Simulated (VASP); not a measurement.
Set up this calculation in VASP 6.6.1, as the native input.

| Quantity | Value |
| --- | --- |
| Task | relaxation of cell and atoms |
| Functional | PBE |
| Dispersion | D3(BJ) |
| Potentials or basis | VASP PAW PBE potentials, release 64 (Ti_sv) |
| Cutoff | 600 eV |
| k mesh | 18 × 18 × 10 |
| Occupations | gaussian, width 0.1 eV |
| Spin | no spin polarisation |
| Dipole correction | no |
| Further INCAR settings | ALGO = Fast; EDIFF = 1e-06; IBRION = 2; EDIFFG = -0.005; NSW = 100; ISIF = 3 |

The structure of Ti lies in POSCAR:

```
Ti
1.0
    2.9499978604      0.0000000000      0.0000000000
   -1.4749989302      2.5547730882      0.0000000000
    0.0000000000      0.0000000000      4.6860000000
Ti
2
Direct
    0.3333333333      0.6666666667      0.2500000000
    0.6666666667      0.3333333333      0.7500000000
```

One way to write it, as run:

INCAR

```
ALGO     = Fast           # electronic algorithm
EDIFF    = 1E-6           # SCF threshold, eV
EDIFFG   = -0.005         # ionic threshold
ENCUT    = 600            # plane-wave cutoff, eV
GGA      = PE             # functional
IBRION   = 2              # ionic algorithm
ISIF     = 3              # what is computed and relaxed
ISMEAR   = 0              # smearing method
IVDW     = 12             # dispersion correction
LASPH    = True           # aspherical terms in the spheres
LCHARG   = False          # write CHGCAR
LREAL    = False          # projectors in reciprocal space
LWAVE    = False          # write WAVECAR
NELM     = 60             # most SCF steps
NSW      = 100            # ionic steps
PREC     = Accurate       # precision mode
SIGMA    = 0.1            # smearing width, eV
```

KPOINTS

```
k-points
0
Gamma
  18 18 10
```

Potentials or basis: VASP PAW PBE potentials, release 64 (Ti_sv).

Launch:

```sh
$ cat potpaw_PBE.64/Ti_sv/POTCAR > POTCAR
$ mpirun -np 1 vasp_std > vasp.out
```

Results of the run:

```
Relaxed volume                        : 16.45 Å³/atom
Relaxed cell                          : a = 2.884 Å, b = 2.884 Å, c = 4.569 Å, α = 90.00°, β = 90.00°, γ = 120.00°
Space group after relaxing (to 0.1 Å) : P6_3/mmc (No. 194)
Energy gained by relaxing             : 29.9 meV/atom
Ionic steps                           : 14
Pressure after relaxing               : 0.0 GPa
Band gap on the k mesh                : zero (bands 12 and 13 overlap by 1.13 eV)
Dispersion energy per atom            : -0.637 eV
```

Wall time 13 min on 1 thread of Intel(R) Xeon(R) 6975P-C (Granite Rapids) (shared host), peak memory 0.3 GiB.
